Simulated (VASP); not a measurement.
# SrAl2Ga2 in VASP: single point with PBE

Aim: the single point of SrAl2Ga2 with PBE.

All numbers are computed with VASP 6.6.1; they aren't measurements. Logs are shortened: lines on timing, memory, paths and dates and some standing lists are left out, and cuts for length are marked.

**1. The cell of the first run**

The cell holds a slab with vacuum, 10 atoms: a = 4.360 Å, b = 4.360 Å, c = 26.730 Å, α = 90.00°, β = 90.00°, γ = 90.00°.

**2. Single point, PBE**

File INCAR:

```
SYSTEM = SrAl2Ga2
PREC     = Accurate       ! precision mode
ENCUT    = 400            ! plane-wave cutoff, eV
EDIFF    = 1E-6           ! SCF threshold, eV
ISMEAR   = 0              ! smearing method
SIGMA    = 0.1            ! smearing width, eV
LREAL    = .False.        ! projectors in reciprocal space
LASPH    = .True.         ! aspherical terms in the spheres
NELM     = 120            ! most SCF steps
ALGO     = Normal         ! electronic algorithm
ISIF     = 2              ! what is computed and relaxed
LWAVE    = .False.        ! write WAVECAR
LCHARG   = .True.         ! write CHGCAR
LDIPOL   = .True.       
IDIPOL   = 3            
DIPOL    = 0.5 0.5 0.498
GGA      = PE             ! functional
LELF     = .True.         ! ELF
LVHAR    = .True.       
LVACPOTAV= .True.       
NBANDS   = 53             ! bands
GGA_COMPAT= .False.      
NELMDL   = -8
```

File KPOINTS:

```
regular mesh
0
Gamma
  6 6 1
  0 0 0
```

File POSCAR:

```
SrAl2Ga2
1.0
    4.3596826600      0.0000000000      0.0000000000
    0.0000000000      4.3596826600      0.0000000000
    0.0000000000      0.0000000000     26.7303632323
Ga Al Sr
4 4 2
Direct
    0.5000000000      0.5000000000      0.3179904413
    0.0000000000      0.0000000000      0.4284279294
    0.0000000000      0.0000000000      0.5256057566
    0.5000000000      0.5000000000      0.6427533566
    0.5000000000      0.0000000000      0.3732091854
    0.0000000000      0.5000000000      0.3732091854
    0.0000000000      0.5000000000      0.5813496023
    0.5000000000      0.0000000000      0.5813496023
    0.5000000000      0.5000000000      0.4761426466
    0.0000000000      0.0000000000      0.6780661854
```

Potentials or basis: VASP PAW PBE potentials, release 64 (Ga_d, Al, Sr_sv).

Command:

```bash
> cat potpaw_PBE.64/Ga_d/POTCAR potpaw_PBE.64/Al/POTCAR potpaw_PBE.64/Sr_sv/POTCAR > POTCAR
> mpirun -np 1 vasp_std > vasp.out
```

OUTCAR:

```text
SYSTEM = SrAl2Ga2
   PREC = Accurate
   ENCUT = 400
   EDIFF = 1E-6
   ISMEAR = 0
   LREAL = .False.
   LASPH = .True.
   NELM = 120
   ISIF = 2
   GGA = PE
   NELMDL = -8

 ion  position               nearest neighbor table
   1  0.500  0.500  0.318-   5 2.63   6 2.63   5 2.63   6 2.63
   2  0.000  0.000  0.428-   3 2.60   5 2.63   6 2.63   6 2.63   5 2.63   9 3.34   9 3.34   9 3.34
                             9 3.34
   3  0.000  0.000  0.526-   2 2.60   7 2.64   8 2.64   7 2.64   8 2.64   9 3.35   9 3.35   9 3.35
                             9 3.35
   4  0.500  0.500  0.643-   7 2.73   8 2.73   8 2.73   7 2.73  10 3.22  10 3.22  10 3.22  10 3.22

   5  0.500  0.000  0.373-   2 2.63   2 2.63   1 2.63   1 2.63   6 3.08   6 3.08   6 3.08   6 3.08
                             9 3.51   9 3.51
   6  0.000  0.500  0.373-   2 2.63   2 2.63   1 2.63   1 2.63   5 3.08   5 3.08   5 3.08   5 3.08
                             9 3.51   9 3.51
   7  0.000  0.500  0.581-   3 2.64   3 2.64   4 2.73   4 2.73   8 3.08   8 3.08   8 3.08   8 3.08
                            10 3.38  10 3.38   9 3.56   9 3.56
   8  0.500  0.000  0.581-   3 2.64   3 2.64   4 2.73   4 2.73   7 3.08   7 3.08   7 3.08   7 3.08
                            10 3.38  10 3.38   9 3.56   9 3.56
   9  0.500  0.500  0.476-   2 3.34   2 3.34   2 3.34   2 3.34   3 3.35   3 3.35   3 3.35   3 3.35
                             6 3.51   6 3.51   5 3.51   5 3.51   8 3.56   7 3.56   8 3.56   7 3.56
  10  0.000  0.000  0.678-   4 3.22   4 3.22   4 3.22   4 3.22   7 3.38   8 3.38   8 3.38   7 3.38

  LATTYP: Found a simple tetragonal cell.
 ALAT       =     4.3596826600
 C/A-ratio  =     6.1312635155

  Lattice vectors:

 A1 = (   4.3596826600,   0.0000000000,   0.0000000000)
 A2 = (   0.0000000000,   4.3596826600,   0.0000000000)
 A3 = (   0.0000000000,   0.0000000000,  26.7303632323)

Analysis of symmetry for initial positions (statically):
=====================================================================
 Subroutine PRICEL returns:
 Original cell was already a primitive cell.

 Routine SETGRP: Setting up the symmetry group for a
 simple tetragonal supercell.

 Subroutine GETGRP returns: Found  8 space group operations
 (whereof  8 operations were pure point group operations)
 out of a pool of 16 trial point group operations.

The static configuration has the point symmetry C_4v.

Analysis of symmetry for dynamics (positions and initial velocities):
=====================================================================
 Subroutine PRICEL returns:
 Original cell was already a primitive cell.

 Routine SETGRP: Setting up the symmetry group for a
 simple tetragonal supercell.

 Subroutine GETGRP returns: Found  8 space group operations
 (whereof  8 operations were pure point group operations)
 out of a pool of 16 trial point group operations.

The dynamic configuration has the point symmetry C_4v.

 Subroutine INISYM returns: Found  8 space group operations
 (whereof  8 operations are pure point group operations),
 and found     1 'primitive' translations

----------------------------------------------------------------------------------------

                                     Primitive cell

  volume of cell :     508.0595

  direct lattice vectors                    reciprocal lattice vectors
     4.359682660  0.000000000  0.000000000     0.229374493  0.000000000  0.000000000
     0.000000000  4.359682660  0.000000000     0.000000000  0.229374493  0.000000000
     0.000000000  0.000000000 26.730363232     0.000000000  0.000000000  0.037410640

  length of vectors
     4.359682660  4.359682660 26.730363232     0.229374493  0.229374493  0.037410640

  position of ions in fractional coordinates (direct lattice)
     0.500000000  0.500000000  0.317990441
     0.000000000  0.000000000  0.428427929
     0.000000000  0.000000000  0.525605757
     0.500000000  0.500000000  0.642753357
     0.500000000  0.000000000  0.373209185
     0.000000000  0.500000000  0.373209185
     0.000000000  0.500000000  0.581349602
     0.500000000  0.000000000  0.581349602
     0.500000000  0.500000000  0.476142647
     0.000000000  0.000000000  0.678066185

  ion indices of the primitive-cell ions
   primitive index   ion index
                 1           1
                 2           2
                 3           3
                 4           4
                 5           5
                 6           6
                 7           7
                 8           8
                 9           9
                10          10

----------------------------------------------------------------------------------------

 KPOINTS: regular mesh

Automatic generation of k-mesh.
 Grid dimensions read from file:
 generate k-points for:    6    6    1

 Generating k-lattice:

  Cartesian coordinates                     Fractional coordinates (reciprocal lattice)
     0.038229082  0.000000000  0.000000000     0.166666667  0.000000000  0.000000000
     0.000000000  0.038229082  0.000000000     0.000000000  0.166666667  0.000000000
     0.000000000  0.000000000  0.037410640     0.000000000  0.000000000  1.000000000

  Length of vectors
     0.038229082  0.038229082  0.037410640

  Shift w.r.t. Gamma in fractional coordinates (k-lattice)
     0.000000000  0.000000000  0.000000000

 Subroutine IBZKPT returns following result:
 ===========================================

 Found     10 irreducible k-points:

 Following reciprocal coordinates:
            Coordinates               Weight
  0.000000  0.000000  0.000000      1.000000
  0.166667  0.000000  0.000000      4.000000
  0.333333  0.000000  0.000000      4.000000
  0.500000  0.000000  0.000000      2.000000
  0.166667  0.166667  0.000000      4.000000
  0.333333  0.166667  0.000000      8.000000
  0.500000  0.166667  0.000000      4.000000
  0.333333  0.333333  0.000000      4.000000
  0.500000  0.333333  0.000000      4.000000
  0.500000  0.500000  0.000000      1.000000
   k-points           NKPTS =     10   k-points in BZ     NKDIM =     10   number of bands    NBANDS=     53
   number of dos      NEDOS =    301   number of ions     NIONS =     10
   total plane-waves  NPLWV = 141120
   dimension x,y,z NGX =    28 NGY =   28 NGZ =  180
   dimension x,y,z NGXF=    56 NGYF=   56 NGZF=  360
   ions per type =               4   4   2
   NGX,Y,Z   is equivalent  to a cutoff of  10.68, 10.68, 11.19 a.u.
   NGXF,Y,Z  is equivalent  to a cutoff of  21.35, 21.35, 22.39 a.u.
 SYSTEM =  SrAl2Ga2
   PREC   = accura    normal or accurate (medium, high low for compatibility)
   ISTART =      0    job   : 0-new  1-cont  2-samecut
   ICHARG =      2    charge: 1-file 2-atom 10-const
   ISPIN  =      1    spin polarized calculation?
   LNONCOLLINEAR =      F non collinear calculations
   LSORBIT =      F    spin-orbit coupling
   LASPH  =      T    aspherical Exc in radial PAW
   ENCUT  =  400.0 eV  29.40 Ry    5.42 a.u.   7.11  7.11 43.59*2*pi/ulx,y,z
   NELM   =    120;   NELMIN=  2; NELMDL= -8     # of ELM steps
   EDIFF  = 0.1E-05   stopping-criterion for ELM
   LREAL  =      F    real-space projection
   EDIFFG = 0.1E-04   stopping-criterion for IOM
   NSW    =      0    number of steps for IOM
   IBRION =     -1    ionic relax: 0-MD 1-quasi-New 2-CG
   NFREE  =      0    steps in history (QN), initial steepest desc. (CG)
   ISIF   =      2    stress and relaxation
   ISYM   =      2    0-nonsym 1-usesym 2-fastsym
   POTIM  = 0.5000    time-step for ionic-motion
   TEBEG  =    0.0;   TEEND  =   0.0 temperature during run
   PSTRESS=    0.0 pullay stress
   NELECT =      84.0000    total number of electrons
   NUPDOWN=      -1.0000    fix difference up-down
   EMIN   =  10.00;   EMAX   =-10.00  energy-range for DOS
   EFERMI =   0.00;   METHOD = LEGACY
   ISMEAR =     0;   SIGMA  =   0.10  broadening in eV -4-tet -1-fermi 0-gaus
   EFERMI_NEDOS =   21; number of points for ismear=-14 and -15
   IALGO  =     38    algorithm
   IMIX   =      4    mixing-type and parameters
     AMIX     =   0.40;   BMIX     =  1.00
     AMIX_MAG =   1.60;   BMIX_MAG =  1.00
  volume/ion in A,a.u.               =      50.81       342.86
  Fermi-wavevector in a.u.,A,eV,Ry     =   0.898524  1.697964 10.984603  0.807346
  Thomas-Fermi vector in A             =   2.021244
   LORBIT       =      0    0 simple, 1 ext, 2 COOP (PROOUT), +10 PAW based schemes
   GGA     = PE    functional components
   LHFCALC =     F    Hartree Fock is set to
   AEXX    =    0.0000 exact exchange contribution
   IVDW    =     0    specifies the selected vdW correction
   LEPSILON=     F    determine dielectric tensor
   LRPA    =     F    only Hartree local field effects (RPA)
 non-spin polarized calculation
 Gauss-broadening in eV      SIGMA  =   0.10
  energy-cutoff  :      400.00
  volume of cell :      508.06
 maximum number of plane-waves:      9262
   NGX = 15   NGY = 15   NGZ = 87

 number of electron      84.0000104 magnetization

 dipolmoment           0.000000      0.000000     -0.204219 electrons x Angstroem

 Free energy of the ion-electron system (eV)
  ---------------------------------------------------
  ext. energy  EPLUGINS =         0.00000000
  ---------------------------------------------------
  free energy    TOTEN  =       -31.40773044 eV

  energy without entropy =      -31.37242498  energy(sigma->0) =      -31.39007771

 E-fermi :   0.3154     XC(G=0):  -4.9131

 val. band max:        0.3012504364   @ k =   0.1667   0.1667   0.0000
 cond. band min:       0.3180605075   @ k =   0.1667   0.1667   0.0000
 fundamental gap:      0.0168100711
 Fermi energy:         0.3153828516

 k-point     1 :       0.0000    0.0000    0.0000
  band No.  band energies     occupation
      1     -35.8820      2.00000
      2     -35.0070      2.00000
      3     -18.0404      2.00000
      4     -17.8351      2.00000
      5     -17.8351      2.00000
      6     -17.1269      2.00000
[... 45 lines left out ...]
     52       3.7145      0.00000
     53       4.0189      0.00000

 k-point     2 :       0.1667    0.0000    0.0000
  band No.  band energies     occupation
      1     -35.8810      2.00000
      2     -35.0059      2.00000
      3     -18.0367      2.00000
      4     -17.8632      2.00000
      5     -17.8339      2.00000
      6     -17.1208      2.00000
[... 45 lines left out ...]
     52       3.0750      0.00000
     53       3.2621      0.00000

 k-point     3 :       0.3333    0.0000    0.0000
  band No.  band energies     occupation
      1     -35.8790      2.00000
      2     -35.0038      2.00000
      3     -18.0289      2.00000
      4     -17.9187      2.00000
      5     -17.8315      2.00000
      6     -17.1351      2.00000
[... 45 lines left out ...]
     52       2.8634      0.00000
     53       3.4659      0.00000
[... 281 lines left out ...]
 k-point     9 :       0.5000    0.3333    0.0000
  band No.  band energies     occupation
      1     -35.8751      2.00000
      2     -34.9996      2.00000
      3     -18.0172      2.00000
      4     -17.9305      2.00000
      5     -17.9017      2.00000
      6     -17.1465      2.00000
[... 45 lines left out ...]
     52       3.9116      0.00000
     53       4.1630      0.00000

 k-point    10 :       0.5000    0.5000    0.0000
  band No.  band energies     occupation
      1     -35.8742      2.00000
      2     -34.9985      2.00000
      3     -18.0146      2.00000
      4     -17.9251      2.00000
      5     -17.9251      2.00000
      6     -17.1398      2.00000
[... 45 lines left out ...]
     52       3.9641      0.00000
     53       4.3166      0.00000

------------------------ aborting loop because EDIFF is reached ----------------------------------------

  FORCE on cell =-STRESS in cart. coord.  units (eV):
  Direction    XX          YY          ZZ          XY          YZ          ZX
  --------------------------------------------------------------------------------------
  -------------------------------------------------------------------------------------
  Total       -0.5434689     -0.5434689      0.1793515      0.0000000      0.0000000      0.0000000
  in kB       -1.7138417     -1.7138417      0.5655889      0.0000000      0.0000000      0.0000000
  external PRESSURE =      -0.9540315 kB  Pullay stress =       0.0000000 kB

 VOLUME and BASIS-vectors are now :
 -----------------------------------------------------------------------------
  energy-cutoff  :      400.00
  volume of cell :      508.06
      direct lattice vectors                 reciprocal lattice vectors
     4.359682660  0.000000000  0.000000000     0.229374493  0.000000000  0.000000000
     0.000000000  4.359682660  0.000000000     0.000000000  0.229374493  0.000000000
     0.000000000  0.000000000 26.730363232     0.000000000  0.000000000  0.037410640

 POSITION                                       TOTAL-FORCE (eV/Angst)
 -----------------------------------------------------------------------------------
      2.17984      2.17984      8.50000        -0.000000     -0.000000      0.106019
      0.00000      0.00000     11.45203        -0.000000     -0.000000      0.216006
      0.00000      0.00000     14.04963         0.000000     -0.000000      0.011152
      2.17984      2.17984     17.18103         0.000000     -0.000000     -0.027772
      2.17984      0.00000      9.97602        -0.000000     -0.000000     -0.182312
      0.00000      2.17984      9.97602        -0.000000     -0.000000     -0.182312
      0.00000      2.17984     15.53969        -0.000000      0.000000     -0.003224
      2.17984      0.00000     15.53969        -0.000000     -0.000000     -0.003224
      2.17984      2.17984     12.72747        -0.000000      0.000000      0.016608
      0.00000      0.00000     18.12496        -0.000000     -0.000000      0.049059
 -----------------------------------------------------------------------------------
    total drift:                                0.000000     -0.000000     -0.001216

  FREE ENERGIE OF THE ION-ELECTRON SYSTEM (eV)
  ---------------------------------------------------
  free  energy   TOTEN  =       -31.4077304388 eV

  energy  without entropy=      -31.3724249763  energy(sigma->0) =      -31.39007771

 vacuum level on the upper side and lower side of the slab         2.667         4.612
```

Run time: 5.9 min. Hardware: 1 thread of Intel Xeon 8481C, shared host; peak memory 0.47 GiB.

Results:

```
Free energy            : -31.4077 eV
Largest force          : 0.216 eV/Å
Band gap on the k mesh : zero (bands 42 and 43 overlap by 1.33 eV)
```

Forces on the atoms (eV/Å):
```
Ga   0.000  0.000  0.106
Ga   0.000  0.000  0.216
Ga   0.000  0.000  0.011
Ga   0.000  0.000 -0.028
Al   0.000  0.000 -0.182
Al   0.000  0.000 -0.182
Al   0.000  0.000 -0.003
Al   0.000  0.000 -0.003
Sr   0.000  0.000  0.017
Sr   0.000  0.000  0.049
```

Levels at points of the mesh, in eV from the Fermi level:
| k point | band 40 | band 41 | band 42 | band 43 | band 44 | band 45 |
| --- | --- | --- | --- | --- | --- | --- |
| (0.00, 0.00, 0.00) | -0.79 | -0.36 | 0.41 | 0.45 | 0.61 | 0.75 |
| (0.50, 0.00, 0.00) | -0.76 | -0.21 | -0.04 | 0.17 | 0.78 | 1.00 |
| (0.50, 0.50, 0.00) | -2.14 | -1.43 | -1.43 | -0.93 | 0.17 | 1.71 |
